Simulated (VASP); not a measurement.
## Al5Ga3N8: single point with PBEsol

Al5Ga3N8:

```xyz
16
Lattice="0.0014 0.0008 -5.0689 3.1369 5.4343 -0.0018 3.1378 -5.4348 0.0000" Properties=species:S:1:pos:R:3 pbc="T T T"
Al    1.5763   -0.8986   -0.0141
Al    3.1477   -3.6204   -0.0141
Al    3.1269    1.8053   -0.0142
Al    3.1275   -1.8176   -2.5461
Al    1.5667    0.9045   -2.5474
Ga    4.6980   -0.9108   -0.0091
Ga    4.7094    0.9168   -2.5426
Ga    3.1486    3.6201   -2.5426
N     1.6036   -0.8836   -3.1764
N     3.1744   -3.6043   -3.1764
N     3.1036    1.7919   -3.1867
N     4.6761   -0.9234   -3.1300
N     3.1010   -1.8328   -0.6448
N     1.5664    0.9044   -0.6351
N     4.7075    0.9433   -0.5895
N     3.1707    3.6051   -0.5895
```

- Program: VASP 6.6.1
- Task: single point
- Functional: PBEsol
- Potentials or basis: VASP PAW PBE potentials, release 64 (Al, Ga_d, N)
- Cutoff: 520 eV
- k mesh: 6 × 4 × 4
- Occupations: gaussian, width 0.02 eV
- Spin: non-collinear spin, zero start, spin-orbit coupling

| Property | Result |
| --- | --- |
| Pressure | -0.1 GPa |
| Largest force | 0.015 eV/Å |
| Net moment | 0.00 μB per cell |
| Valence electrons inside the program's atomic spheres | Al 0.81; Ga 11.89, 11.90 (each value once); N 3.81, 3.79, 3.77, 3.82 (each value once) |

Forces in eV/Å, atoms in the order of the input:
```
Al  -0.001  0.000  0.000
Al  -0.001 -0.001  0.000
Al   0.002  0.001  0.004
Al   0.003  0.002  0.003
Al  -0.002 -0.001  0.003
Ga   0.004  0.002  0.003
Ga  -0.003 -0.004 -0.002
Ga  -0.005  0.000 -0.002
N   -0.007 -0.004  0.002
N   -0.007 -0.004  0.002
N    0.011  0.006  0.004
N    0.013  0.007 -0.004
N    0.006  0.003 -0.002
N   -0.001 -0.001 -0.002
N    0.000 -0.012 -0.006
N   -0.010  0.006 -0.006
```

Moments on the atoms (μB; x, y, z):
```
Al  0.00 0.00 0.00
Al  0.00 0.00 0.00
Al  0.00 0.00 0.00
Al  0.00 0.00 0.00
Al  0.00 0.00 0.00
Ga  0.00 0.00 0.00
Ga  0.00 0.00 0.00
Ga  0.00 0.00 0.00
N   0.00 0.00 0.00
N   0.00 0.00 0.00
N   0.00 0.00 0.00
N   0.00 0.00 0.00
N   0.00 0.00 0.00
N   0.00 0.00 0.00
N   0.00 0.00 0.00
N   0.00 0.00 0.00
```

Run time: 18 min on 8 MPI ranks on Intel(R) Xeon(R) 6975P-C (Granite Rapids), on a shared host, peak memory 1.7 GiB a rank.

Caveat: the PAW data sets were made with another functional, which shifts forces and pressure a little.
